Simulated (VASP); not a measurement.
Here is a VASP 6.6.1 calculation.

INCAR

```
PREC = Accurate ; ENCUT = 500
EDIFF = 1E-7 ; ISMEAR = -1
SIGMA = 0.03 ; LREAL = F
LASPH = T ; NELM = 120
ALGO = Normal ; ISIF = 3
LWAVE = F ; LCHARG = F
GGA = PS ; IBRION = 2
NSW = 100 ; EDIFFG = -0.01
GGA_COMPAT = F ; NELMIN = 4
```

KPOINTS

```
Automatic mesh
0
Gamma
  6 6 2
```

File POSCAR:

```
Ga2AsP
1.0
    3.7326166000      0.0000000000      0.0000000000
   -1.8663083000      3.2325408000      0.0000000000
    0.0000000000      0.0000000000     14.2294026600
Ga As P
4 2 2
Direct
    0.3333333300      0.6666666700      0.0823511300
    0.3333333300      0.6666666700      0.4176488700
    0.6666666700      0.3333333300      0.5823511300
    0.6666666700      0.3333333300      0.9176488700
    0.3333333300      0.6666666700      0.7500000000
    0.6666666700      0.3333333300      0.2500000000
    0.0000000000      0.0000000000      0.0000000000
    0.0000000000      0.0000000000      0.5000000000
```

Potentials or basis: VASP PAW PBE potentials, release 64 (Ga_d, As, P).

The run is started by

```sh
$ cat potpaw_PBE.64/Ga_d/POTCAR potpaw_PBE.64/As/POTCAR potpaw_PBE.64/P/POTCAR > POTCAR
$ mpirun -np 1 vasp_std > vasp.out
```

Estimate the space group after relaxing (to 0.1 Å).

P6_3/mmc (No. 194).

What does it give for the band gap on the k mesh?

Zero (bands 36 and 37 overlap by 2.14 eV).

What does it give for the relaxed cell?

a = 3.605 Å, b = 3.605 Å, c = 12.533 Å, α = 90.00°, β = 90.00°, γ = 120.00°.

What does it give for the relaxed volume?

17.63 Å³/atom.

The path:
```tsv
step	energy change (eV)	largest force (eV/Å)	pressure (GPa)	volume (Å³)
1	0.0000	1.9275	-4.37	171.69
2	-0.9744	1.8306	-1.76	157.55
3	-1.5422	1.3211	12.36	128.75
4	-1.6703	1.5232	6.48	136.95
5	-2.2500	0.7340	2.90	138.35
6	-2.5183	0.0895	0.43	140.07
7	-2.5190	0.1407	0.37	140.16
8	-2.5465	0.1070	0.05	140.74
9	-2.5672	0.0360	-0.58	142.05
10	-2.5699	0.0573	-0.41	141.69
11	-2.5699	0.0555	-0.43	141.72
12	-2.5711	0.0277	0.17	140.81
13	-2.5712	0.0330	0.07	140.98
14	-2.5715	0.0193	0.02	141.00
15	-2.5717	0.0073	0.01	141.03
```

Caveat: the volume moved by over 15 % at a fixed basis, so the end points are rough; the PAW data sets were made with another functional, which shifts forces and pressure a little.

The PBEsol cell relaxation behind this (8 atoms in its input) took 34 min (wall time) on one MPI rank of virtual AMD Turin. The host was shared with other jobs, which can slow a run.
